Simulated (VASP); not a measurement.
# TaN (I4mm) in VASP: single point with r2SCAN

Aim: the single point of TaN with r2SCAN.

Everything below comes from runs of VASP 6.6.1. Logs are shortened: lines on timing, memory, paths and dates and some standing lists are left out, and cuts for length are marked.

## Step 1: The cell of the first run

The structure is tetragonal, space group I4mm (No. 107). Conventional cell: a = 3.082 Å, b = 3.082 Å, c = 4.358 Å, α = 90.00°, β = 90.00°, γ = 90.00°. Ta (site symmetry 4mm) has 6 N at 2.13 to 2.23 Å within 2.8 Å. Within 2.8 Å of N (site symmetry 4mm) lie 6 Ta at 2.13 to 2.23 Å.

## Step 2: Single point, r2SCAN

POSCAR reads:

```
TaN
1.0
    0.0000000000      2.1790000000      2.1790000000
    2.1790000000      0.0000000000      2.1790000000
    2.1790000000      2.1790000000      0.0000000000
Ta N
1 1
Direct
    0.5000000000      0.5000000000      0.5000000000
    0.0114731528      0.0114731528     -0.0114731528
```

INCAR.step1 reads:

```
SYSTEM = TaN
  PREC = Accurate
  ENCUT = 770
  ISMEAR = 0
  SIGMA = 0.15
  LREAL = .FALSE.
  LASPH = .TRUE.
  NELM = 120
  NBANDS = 16
  GGA = PE
  ALGO = Normal
  EDIFF = 1E-5
  LWAVE = .TRUE.
  LCHARG = .FALSE.
  GGA_COMPAT = .FALSE.
```

INCAR.step2 reads:

```
SYSTEM = TaN
  PREC = Accurate
  ENCUT = 770
  EDIFF = 1E-6
  ISMEAR = 0
  SIGMA = 0.15
  LREAL = .FALSE.
  LASPH = .TRUE.
  NELM = 120
  ALGO = Normal
  ISIF = 2
  LWAVE = .FALSE.
  LCHARG = .FALSE.
  METAGGA = R2SCAN
  LMIXTAU = .TRUE.
  NBANDS = 16
  ISTART = 1
  GGA_COMPAT = .FALSE.
```

KPOINTS reads:

```
regular mesh
0
G
  18 18 18
  0 0 0
```

Potentials or basis: VASP PAW PBE potentials, release 64 (Ta_sv_GW, N).

The run is started by

```
cat potpaw_PBE.64/Ta_sv_GW/POTCAR potpaw_PBE.64/N/POTCAR > POTCAR
cp INCAR.step1 INCAR
mpirun -np 1 vasp_std > vasp.out
cp INCAR.step2 INCAR
mpirun -np 1 vasp_std > vasp.out
```

OUTCAR:

```text
SYSTEM = TaN
   PREC = Accurate
   ENCUT = 770
   EDIFF = 1E-6
   ISMEAR = 0
   LREAL = .FALSE.
   LASPH = .TRUE.
   NELM = 120
   ISIF = 2
   METAGGA = R2SCAN
   ISTART = 1

 ion  position               nearest neighbor table
   1  0.500  0.500  0.500-   2 2.13   2 2.18   2 2.18   2 2.18   2 2.18   2 2.23
   2  0.011  0.011  0.989-   1 2.13   1 2.18   1 2.18   1 2.18   1 2.18   1 2.23

  LATTYP: Found a face centered cubic cell.
 ALAT       =     4.3580000000

  Lattice vectors:

 A1 = (   0.0000000000,   2.1790000000,   2.1790000000)
 A2 = (   2.1790000000,   0.0000000000,   2.1790000000)
 A3 = (   2.1790000000,   2.1790000000,   0.0000000000)

Analysis of symmetry for initial positions (statically):
=====================================================================
 Subroutine PRICEL returns:
 Original cell was already a primitive cell.

 Routine SETGRP: Setting up the symmetry group for a
 face centered cubic supercell.

 Subroutine GETGRP returns: Found  8 space group operations
 (whereof  8 operations were pure point group operations)
 out of a pool of 48 trial point group operations.

The static configuration has the point symmetry C_4v.

Analysis of symmetry for dynamics (positions and initial velocities):
=====================================================================
 Subroutine PRICEL returns:
 Original cell was already a primitive cell.

 Routine SETGRP: Setting up the symmetry group for a
 face centered cubic supercell.

 Subroutine GETGRP returns: Found  8 space group operations
 (whereof  8 operations were pure point group operations)
 out of a pool of 48 trial point group operations.

The dynamic configuration has the point symmetry C_4v.

 Subroutine INISYM returns: Found  8 space group operations
 (whereof  8 operations are pure point group operations),
 and found     1 'primitive' translations

----------------------------------------------------------------------------------------

                                     Primitive cell

  volume of cell :      20.6920

  direct lattice vectors                    reciprocal lattice vectors
     0.000000000  2.179000000  2.179000000    -0.229463056  0.229463056  0.229463056
     2.179000000  0.000000000  2.179000000     0.229463056 -0.229463056  0.229463056
     2.179000000  2.179000000  0.000000000     0.229463056  0.229463056 -0.229463056

  length of vectors
     3.081571352  3.081571352  3.081571352     0.397441672  0.397441672  0.397441672

  position of ions in fractional coordinates (direct lattice)
     0.500000000  0.500000000  0.500000000
     0.011473153  0.011473153  0.988526847

  ion indices of the primitive-cell ions
   primitive index   ion index
                 1           1
                 2           2

----------------------------------------------------------------------------------------

 KPOINTS: regular mesh

Automatic generation of k-mesh.
 Grid dimensions read from file:
 generate k-points for:   18   18   18

 Generating k-lattice:

  Cartesian coordinates                     Fractional coordinates (reciprocal lattice)
    -0.012747948  0.012747948  0.012747948     0.055555556  0.000000000  0.000000000
     0.012747948 -0.012747948  0.012747948     0.000000000  0.055555556  0.000000000
     0.012747948  0.012747948 -0.012747948     0.000000000  0.000000000  0.055555556

  Length of vectors
     0.022080093  0.022080093  0.022080093

  Shift w.r.t. Gamma in fractional coordinates (k-lattice)
     0.000000000  0.000000000  0.000000000

 Subroutine IBZKPT returns following result:
 ===========================================

 Found    480 irreducible k-points:

 Following reciprocal coordinates:
            Coordinates               Weight
  0.000000  0.000000  0.000000      1.000000
  0.055556  0.000000  0.000000      8.000000
  0.111111  0.000000  0.000000      8.000000
  0.166667  0.000000  0.000000      8.000000
  0.222222  0.000000  0.000000      8.000000
  0.277778  0.000000  0.000000      8.000000
[... 16 lines left out ...]
  0.388889  0.055556  0.000000      8.000000
  0.000000  0.388889  0.055556     16.000000
 [... further k-points ...]
   k-points           NKPTS =    480   k-points in BZ     NKDIM =    480   number of bands    NBANDS=     16
   number of dos      NEDOS =    301   number of ions     NIONS =      2
   total plane-waves  NPLWV =  21952
   dimension x,y,z NGX =    28 NGY =   28 NGZ =   28
   dimension x,y,z NGXF=    56 NGYF=   56 NGZF=   56
   ions per type =               1   1
   NGX,Y,Z   is equivalent  to a cutoff of  15.11, 15.11, 15.11 a.u.
   NGXF,Y,Z  is equivalent  to a cutoff of  30.21, 30.21, 30.21 a.u.
 SYSTEM =  TaN
   PREC   = accura    normal or accurate (medium, high low for compatibility)
   ISTART =      1    job   : 0-new  1-cont  2-samecut
   ICHARG =      0    charge: 1-file 2-atom 10-const
   ISPIN  =      1    spin polarized calculation?
   LNONCOLLINEAR =      F non collinear calculations
   LSORBIT =      F    spin-orbit coupling
   LASPH  =      T    aspherical Exc in radial PAW
   ENCUT  =  770.0 eV  56.59 Ry    7.52 a.u.   6.97  6.97  6.97*2*pi/ulx,y,z
   NELM   =    120;   NELMIN=  2; NELMDL=  0     # of ELM steps
   EDIFF  = 0.1E-05   stopping-criterion for ELM
   LREAL  =      F    real-space projection
   EDIFFG = 0.1E-04   stopping-criterion for IOM
   NSW    =      0    number of steps for IOM
   IBRION =     -1    ionic relax: 0-MD 1-quasi-New 2-CG
   NFREE  =      0    steps in history (QN), initial steepest desc. (CG)
   ISIF   =      2    stress and relaxation
   ISYM   =      2    0-nonsym 1-usesym 2-fastsym
   POTIM  = 0.5000    time-step for ionic-motion
   TEBEG  =    0.0;   TEEND  =   0.0 temperature during run
   PSTRESS=    0.0 pullay stress
   NELECT =      18.0000    total number of electrons
   NUPDOWN=      -1.0000    fix difference up-down
   EMIN   =  10.00;   EMAX   =-10.00  energy-range for DOS
   EFERMI =   0.00;   METHOD = LEGACY
   ISMEAR =     0;   SIGMA  =   0.15  broadening in eV -4-tet -1-fermi 0-gaus
   EFERMI_NEDOS =   21; number of points for ismear=-14 and -15
   IALGO  =     38    algorithm
   IMIX   =      4    mixing-type and parameters
     AMIX     =   0.40;   BMIX     =  1.00
     AMIX_MAG =   1.60;   BMIX_MAG =  1.00
  volume/ion in A,a.u.               =      10.35        69.82
  Fermi-wavevector in a.u.,A,eV,Ry     =   1.562782  2.953230 33.229345  2.442288
  Thomas-Fermi vector in A             =   2.665650
   LORBIT       =      0    0 simple, 1 ext, 2 COOP (PROOUT), +10 PAW based schemes
   METAGGA = R2SCAN    functional components
   LHFCALC =     F    Hartree Fock is set to
   AEXX    =    0.0000 exact exchange contribution
   IVDW    =     0    specifies the selected vdW correction
   LEPSILON=     F    determine dielectric tensor
   LRPA    =     F    only Hartree local field effects (RPA)
 non-spin polarized calculation
 Gauss-broadening in eV      SIGMA  =   0.15
  energy-cutoff  :      770.00
  volume of cell :       20.69
 maximum number of plane-waves:      1019
   NGX = 13   NGY = 13   NGZ = 13

 number of electron      18.0000000 magnetization

 Free energy of the ion-electron system (eV)
  ---------------------------------------------------
  ext. energy  EPLUGINS =         0.00000000
  ---------------------------------------------------
  free energy    TOTEN  =       -62.18203486 eV

  energy without entropy =      -62.17304195  energy(sigma->0) =      -62.17753840

 E-fermi :  14.3041     XC(G=0): -14.9418

 val. band max:       14.3033564229   @ k =   0.3889   0.0556   0.0000
 cond. band min:      14.3136342646   @ k =   0.2222   0.1667   0.0556
 fundamental gap:      0.0102778417
 Fermi energy:        14.3041033048

 k-point     1 :       0.0000    0.0000    0.0000
  band No.  band energies     occupation
      1     -57.3113      2.00000
      2     -22.7841      2.00000
      3     -22.7811      2.00000
      4     -22.7811      2.00000
      5      -5.9278      2.00000
      6       9.9892      2.00000
[... 8 lines left out ...]
     15      23.9705      0.00000
     16      39.4144      0.00000

 k-point     2 :       0.0556    0.0000    0.0000
  band No.  band energies     occupation
      1     -57.3092      2.00000
      2     -22.8143      2.00000
      3     -22.7856      2.00000
      4     -22.7839      2.00000
      5      -5.8480      2.00000
      6       9.5184      2.00000
[... 8 lines left out ...]
     15      24.2144      0.00000
     16      38.2806      0.00000

 k-point     3 :       0.1111    0.0000    0.0000
  band No.  band energies     occupation
      1     -57.3034      2.00000
      2     -22.9053      2.00000
      3     -22.7935      2.00000
      4     -22.7918      2.00000
      5      -5.6160      2.00000
      6       8.6500      2.00000
[... 8 lines left out ...]
     15      24.9023      0.00000
     16      36.3132      0.00000

 k-point     4 :       0.1667    0.0000    0.0000
  band No.  band energies     occupation
      1     -57.2944      2.00000
      2     -23.0420      2.00000
      3     -22.8056      2.00000
      4     -22.8038      2.00000
      5      -5.2524      2.00000
      6       7.6234      2.00000
[... 8 lines left out ...]
     15      25.8923      0.00000
     16      34.3969      0.00000

 k-point     5 :       0.2222    0.0000    0.0000
  band No.  band energies     occupation
      1     -57.2834      2.00000
      2     -23.2052      2.00000
      3     -22.8202      2.00000
      4     -22.8184      2.00000
      5      -4.7886      2.00000
      6       6.5679      2.00000
[... 8 lines left out ...]
     15      26.8730      0.00000
     16      32.9798      0.00000

 k-point     6 :       0.2778    0.0000    0.0000
  band No.  band energies     occupation
      1     -57.2716      2.00000
      2     -23.3738      2.00000
      3     -22.8357      2.00000
      4     -22.8340      2.00000
      5      -4.2649      2.00000
      6       5.5612      2.00000
[... 8 lines left out ...]
     15      27.2968      0.00000
     16      31.8992      0.00000

 k-point     7 :       0.3333    0.0000    0.0000
  band No.  band energies     occupation
      1     -57.2605      2.00000
      2     -23.5280      2.00000
      3     -22.8502      2.00000
      4     -22.8485      2.00000
      5      -3.7308      2.00000
      6       4.6607      2.00000
[... 8 lines left out ...]
     15      27.1139      0.00000
     16      30.1181      0.00000

 k-point     8 :       0.3889    0.0000    0.0000
  band No.  band energies     occupation
      1     -57.2515      2.00000
      2     -23.6508      2.00000
      3     -22.8619      2.00000
      4     -22.8602      2.00000
      5      -3.2490      2.00000
      6       3.9249      2.00000
[... 8 lines left out ...]
     15      26.9801      0.00000
     16      28.5981      0.00000

 k-point     9 :       0.4444    0.0000    0.0000
  band No.  band energies     occupation
      1     -57.2456      2.00000
      2     -23.7296      2.00000
      3     -22.8696      2.00000
      4     -22.8679      2.00000
      5      -2.9004      2.00000
      6       3.4275      2.00000
[... 8 lines left out ...]
     15      27.0537      0.00000
     16      27.5084      0.00000
[... 172 lines left out ...]
 k-point    19 :       0.2778    0.0556    0.0000
  band No.  band energies     occupation
      1     -57.2742      2.00000
      2     -23.3188      2.00000
      3     -22.8510      2.00000
      4     -22.8303      2.00000
      5      -4.4203      2.00000
      6       5.7903      2.00000
[... 8 lines left out ...]
     15      27.3587      0.00000
     16      31.7871      0.00000

 k-point    20 :       0.0000    0.2778    0.0556
  band No.  band energies     occupation
      1     -57.2742      2.00000
      2     -23.3182      2.00000
      3     -22.8524      2.00000
      4     -22.8294      2.00000
      5      -4.4213      2.00000
      6       5.7907      2.00000
[... 8 lines left out ...]
     15      27.3587      0.00000
     16      31.7522      0.00000

 k-point    21 :       0.3333    0.0556    0.0000
  band No.  band energies     occupation
      1     -57.2629      2.00000
      2     -23.4757      2.00000
      3     -22.8648      2.00000
      4     -22.8477      2.00000
      5      -3.9046      2.00000
      6       4.9267      2.00000
[... 8 lines left out ...]
     15      27.2258      0.00000
     16      30.2247      0.00000

 k-point    22 :       0.0000    0.3333    0.0556
  band No.  band energies     occupation
      1     -57.2629      2.00000
      2     -23.4753      2.00000
      3     -22.8661      2.00000
      4     -22.8467      2.00000
      5      -3.9056      2.00000
      6       4.9271      2.00000
[... 8 lines left out ...]
     15      27.2221      0.00000
     16      30.2356      0.00000

 k-point    23 :       0.3889    0.0556    0.0000
  band No.  band energies     occupation
      1     -57.2531      2.00000
      2     -23.6071      2.00000
      3     -22.8744      2.00000
      4     -22.8648      2.00000
      5      -3.4206      2.00000
      6       4.1862      2.00000
[... 8 lines left out ...]
     15      26.9297      0.00000
     16      28.7843      0.00000

 k-point    24 :       0.0000    0.3889    0.0556
  band No.  band energies     occupation
      1     -57.2532      2.00000
      2     -23.6068      2.00000
      3     -22.8758      2.00000
      4     -22.8636      2.00000
      5      -3.4214      2.00000
      6       4.1864      2.00000
[... 8 lines left out ...]
     15      26.9187      0.00000
     16      28.7922      0.00000

 [... further k-points ...]

------------------------ aborting loop because EDIFF is reached ----------------------------------------

  FORCE on cell =-STRESS in cart. coord.  units (eV):
  Direction    XX          YY          ZZ          XY          YZ          ZX
  --------------------------------------------------------------------------------------
  -------------------------------------------------------------------------------------
  Total        1.2726309      1.2726309      1.4492862      0.0000000      0.0000000      0.0000000
  in kB       98.5397258     98.5397258    112.2181386      0.0000000      0.0000000      0.0000000
  external PRESSURE =     103.0991967 kB  Pullay stress =       0.0000000 kB

 VOLUME and BASIS-vectors are now :
 -----------------------------------------------------------------------------
  energy-cutoff  :      770.00
  volume of cell :       20.69
      direct lattice vectors                 reciprocal lattice vectors
     0.000000000  2.179000000  2.179000000    -0.229463056  0.229463056  0.229463056
     2.179000000  0.000000000  2.179000000     0.229463056 -0.229463056  0.229463056
     2.179000000  2.179000000  0.000000000     0.229463056  0.229463056 -0.229463056

 POSITION                                       TOTAL-FORCE (eV/Angst)
 -----------------------------------------------------------------------------------
      2.17900      2.17900      2.17900         0.000000      0.000000      0.452287
      2.17900      2.17900      0.05000         0.000000      0.000000     -0.452287
 -----------------------------------------------------------------------------------
    total drift:                                0.000000      0.000000     -0.000476

  FREE ENERGIE OF THE ION-ELECTRON SYSTEM (eV)
  ---------------------------------------------------
  free  energy   TOTEN  =       -62.1820348599 eV

  energy  without entropy=      -62.1730419456  energy(sigma->0) =      -62.17753840
```

It took 8.2 min on 1 thread of Intel Xeon 6975P-C (Granite Rapids), shared host; peak memory 0.43 GiB.

What came out:

| Quantity | Value |
| --- | --- |
| Free energy | -62.1820 eV |
| Pressure | 10.3 GPa |
| Largest force | 0.452 eV/Å |
| Band gap on the k mesh | zero (bands 9 and 10 overlap by 4.15 eV) |

Forces on the atoms (eV/Å):
```
Ta   0.000  0.000  0.452
N    0.000  0.000 -0.452
```

Levels at points of the mesh, in eV from the Fermi level:
| k point | band 7 | band 8 | band 9 | band 10 | band 11 | band 12 |
| --- | --- | --- | --- | --- | --- | --- |
| (0.00, 0.00, 0.00) | -4.31 | -4.30 | -2.24 | -2.15 | -2.15 | 0.17 |
| (0.50, 0.00, 0.00) | -8.19 | -8.18 | 2.00 | 2.02 | 2.15 | 4.10 |
| (0.50, 0.50, 0.00) | -5.80 | -5.08 | -5.08 | 2.34 | 3.71 | 3.71 |
| (0.00, 0.50, 0.50) | -5.99 | -5.09 | -4.87 | 2.36 | 3.72 | 3.72 |

Caveat: the cell differs from its parent crystal (all N atoms moved -0.050 Å, as atom 2 towards its neighbour atom 1 (Ta) at 2.179 Å); the cell stands under pressure; the PAW data sets were made with another functional, which shifts forces and pressure a little; spin-orbit coupling is left out, which moves the levels of the heavy elements.
